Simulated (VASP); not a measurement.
Wanted: the native input for a VASP 6.6.1 run.

* Task: single point
* Functional: LDA
* Potentials or basis: VASP PAW LDA potentials, release 64 (Y_sv)
* Cutoff: 520 eV
* k mesh: 10 × 10 × 6
* Occupations: methfessel-paxton, width 1 eV
* Spin: no spin polarisation
* Dipole correction: no
* Further INCAR settings: ALGO = Normal; EDIFF = 1e-07; NBANDS = 18

The structure of Y lies in POSCAR:

```
Y
1.0
    3.5392700426      0.0000000000      0.0000000000
   -1.7696350213      3.0650977678      0.0000000000
    0.0000000000      0.0000000000      5.5248319794
Y
2
Direct
    0.3333333333      0.6666666667      0.2500000000
    0.6666666667      0.3333333333      0.7500000000
```

The input as run:

INCAR

```
SYSTEM = Y
PREC = Accurate
ENCUT = 520
EDIFF = 1E-7
ISMEAR = 1
SIGMA = 1.0
LREAL = .FALSE.
LASPH = .TRUE.
NELM = 100
ALGO = Normal
ISIF = 2
LWAVE = .FALSE.
LCHARG = .FALSE.
GGA = CA
NBANDS = 18
```

KPOINTS

```
Automatic mesh
0
G
  10 10 6
  0 0 0
```

Potentials or basis: VASP PAW LDA potentials, release 64 (Y_sv).

Launch:

```console
$ cat potpaw_LDA.64/Y_sv/POTCAR > POTCAR
$ mpirun -np 1 vasp_std > vasp.out
```

It gave:

The pressure is -0.2 GPa and the band gap on the k mesh is zero (bands 11 and 12 overlap by 1.76 eV).

Caveat: so wide a smearing shifts energies and pressures.

It took 84 s on 1 thread of Oxide Virtual Turin-like Processor (shared host), peak memory 0.17 GiB.
